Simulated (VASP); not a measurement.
Here is a VASP 6.6.1 calculation.

INCAR

```
ALGO = Normal ; EDIFF = 1E-6
EDIFFG = -0.04 ; ENCUT = 600
GGA = PE ; IBRION = 2
ISIF = 3 ; ISMEAR = 0
LASPH = True ; LCHARG = False
LREAL = False ; LWAVE = False
NELM = 60 ; NSW = 90
PREC = Accurate ; SIGMA = 0.1
```

KPOINTS

```
k-points
0
Gamma
  6 6 1
```

The input POSCAR:

```
GeCl5
1.0
    3.6872367500      0.0000000000      0.0000000000
   -1.8436183800      3.1932407000      0.0000000000
    0.0000000000      0.0000000000     18.4505125400
Ge Cl
1 5
Direct
    0.0000000000      0.0000000000      0.0000000000
    0.6666666700      0.3333333300      0.1697627500
    0.0000000000      0.0000000000      0.3333671700
    0.6666666700      0.3333333300      0.5000000000
    0.0000000000      0.0000000000      0.6666328300
    0.6666666700      0.3333333300      0.8302372500
```

Potentials or basis: VASP PAW PBE potentials, release 64 (Ge_d, Cl).

Command:

```bash
$ cat potpaw_PBE.64/Ge_d/POTCAR potpaw_PBE.64/Cl/POTCAR > POTCAR
$ mpirun -np 1 vasp_std > vasp.out
```

Problem. What does it give for the space group after relaxing (to 0.1 Å)?

Solution. P-6m2 (No. 187).

Problem. Estimate the relaxed volume.

Solution. 27.63 Å³/atom.

Problem. Predict the relaxed cell.

Solution. a = 3.733 Å, b = 3.733 Å, c = 13.741 Å, α = 90.00°, β = 90.00°, γ = 120.00°.

Step by step:
| step | energy change (eV) | largest force (eV/Å) | pressure (GPa) | volume (Å³) |
| --- | --- | --- | --- | --- |
| 1 | 0.0000 | 0.8294 | -4.85 | 217.24 |
| 2 | -1.1663 | 1.0482 | -5.38 | 184.53 |
| 3 | -2.8586 | 1.3096 | 9.45 | 106.14 |
| 4 | -2.9070 | 1.4211 | -2.43 | 134.95 |
| 5 | -3.1138 | 1.4612 | 0.79 | 122.67 |
| 6 | -3.1246 | 1.4533 | 1.96 | 119.48 |
| 7 | -3.7821 | 1.0912 | 9.73 | 109.06 |
| 8 | -3.7837 | 0.8579 | 11.42 | 107.55 |
| 9 | -4.2791 | 0.1672 | 10.75 | 111.76 |
| 10 | -4.5854 | 1.0931 | 11.03 | 118.06 |
| 11 | -5.2345 | 0.3246 | 3.99 | 132.48 |
| 12 | -5.3872 | 0.4629 | 0.82 | 143.10 |
| 13 | -5.3955 | 0.4935 | 0.06 | 146.37 |
| 14 | -5.3954 | 0.4987 | -0.12 | 146.97 |
| 15 | -5.4198 | 0.4622 | -0.14 | 148.05 |
| 16 | -5.4723 | 0.3460 | -0.12 | 151.32 |
| 17 | -5.4836 | 0.2490 | 0.01 | 157.95 |
| 18 | -5.4940 | 0.2016 | -0.09 | 155.23 |
| 19 | -5.5194 | 0.1592 | -0.06 | 155.81 |
| 20 | -5.5664 | 0.0609 | 0.09 | 157.40 |
| 21 | -5.5295 | 0.3718 | 0.86 | 159.96 |
| 22 | -5.5729 | 0.1149 | 0.33 | 158.27 |
| 23 | -5.5810 | 0.2131 | -0.26 | 162.34 |
| 24 | -5.5810 | 0.2109 | -0.24 | 162.29 |
| 25 | -5.5884 | 0.0907 | -0.10 | 163.11 |
| 26 | -5.5901 | 0.0491 | 0.02 | 163.62 |
| 27 | -5.5902 | 0.0523 | 0.05 | 163.73 |
| 28 | -5.5908 | 0.0478 | 0.04 | 164.25 |
| 29 | -5.5921 | 0.0327 | -0.01 | 165.80 |

Caveat: the volume moved by over 15 % at a fixed basis, so the end points are rough; this functional lacks dispersion, which binds layers or chains, so the pressure and a relaxed spacing across them are unreliable; an odd number of electrons without spin polarisation forces a metal; a magnetic or distorted state may lie lower.

Timing: the PBE cell relaxation behind this (6 atoms in its input) took 16 min of wall time on one MPI rank of Intel Xeon 6975P-C (Granite Rapids). The host was shared with other jobs, which can slow a run.
